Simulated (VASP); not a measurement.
RbPrSn:

```
Rb Pr Sn
1.0
     4.45684    0.00000    0.00000
     0.00000    4.48873    0.00000
     0.00000    0.00000    5.48461
Rb Pr Sn
1 1 1
Direct
  0.50000 0.00000 0.00000
  0.00000 0.00000 0.50000
  0.00000 0.50000 0.00000
```

The cell was generated, and may not be a known phase.

| Quantity | Value |
| --- | --- |
| Program | VASP 6.6.1 |
| Task | relaxation of cell and atoms |
| Functional | PBE |
| Potentials or basis | VASP PAW PBE potentials, release 64 (Rb_sv, Pr_3, Sn_d), 4f in core |
| Cutoff | 500 eV |
| k mesh | 4 × 4 × 4 |
| Occupations | gaussian, width 0.1 eV |
| Spin | no spin polarisation |

At the start: pressure 4.1 GPa; volume 36.57 Å³/atom.

Question: Where does the relaxation end?

Answer: Over 20 steps the energy falls by 716.4 meV/atom and the volume is 46.40 Å³/atom (+26.9 %); space group Pmmm (No. 47, to 0.1 Å) before and after.

The path:
```
step  energy change (eV)  largest force (eV/Å)  pressure (GPa)  volume (Å³)
   1              0.0000                0.0000            4.11       109.72
   2             -0.7522                0.0000            0.09       124.72
   3             -1.2090                0.0000           -2.47       145.47
   4             -1.1120                0.0000           -4.02       187.25
   5             -1.2925                0.0000           -3.29       161.89
   6             -1.8978                0.0000           -2.28       157.21
   7             -1.9860                0.0000           -1.58       154.70
   8             -1.9901                0.0000           -1.43       154.20
   9             -2.0568                0.0000           -0.56       146.29
  10             -2.0753                0.0000            0.12       140.52
  11             -2.0758                0.0000            0.26       139.36
  12             -2.0957                0.0000            0.17       139.27
  13             -2.1438                0.0000           -0.06       138.67
  14             -2.1448                0.0000           -0.09       138.24
  15             -2.1459                0.0000           -0.07       138.41
  16             -2.1457                0.0000           -0.06       138.54
  17             -2.1459                0.0000           -0.08       138.47
  18             -2.1482                0.0000            0.23       137.71
  19             -2.1485                0.0000            0.16       137.91
  20             -2.1493                0.0000           -0.01       139.19
```

Final structure:
```cif
data_structure
_symmetry_space_group_name_H-M 'P 1'
_symmetry_Int_Tables_number 1
_cell_length_a 6.8984
_cell_length_b 4.1054
_cell_length_c 4.9147
_cell_angle_alpha 90.000
_cell_angle_beta 90.000
_cell_angle_gamma 90.000
_cell_volume 139.19
loop_
_atom_site_label
_atom_site_type_symbol
_atom_site_fract_x
_atom_site_fract_y
_atom_site_fract_z
_atom_site_occupancy
Rb1 Rb 0.50000 0.00000 0.00000 1
Pr1 Pr 0.00000 0.00000 0.50000 1
Sn1 Sn 0.00000 0.50000 0.00000 1
```

Caveat: the volume moved by over 15 % at a fixed basis, so the end points are rough.

Time and hardware: the PBE cell relaxation behind this (3 atoms in its input) took 13 min of wall time on one MPI rank of Intel Xeon Platinum 8259CL (Skylake/Cascade Lake). Command: `mpirun -np 1 vasp_std > vasp.out`. The host was shared, so the time is rough.
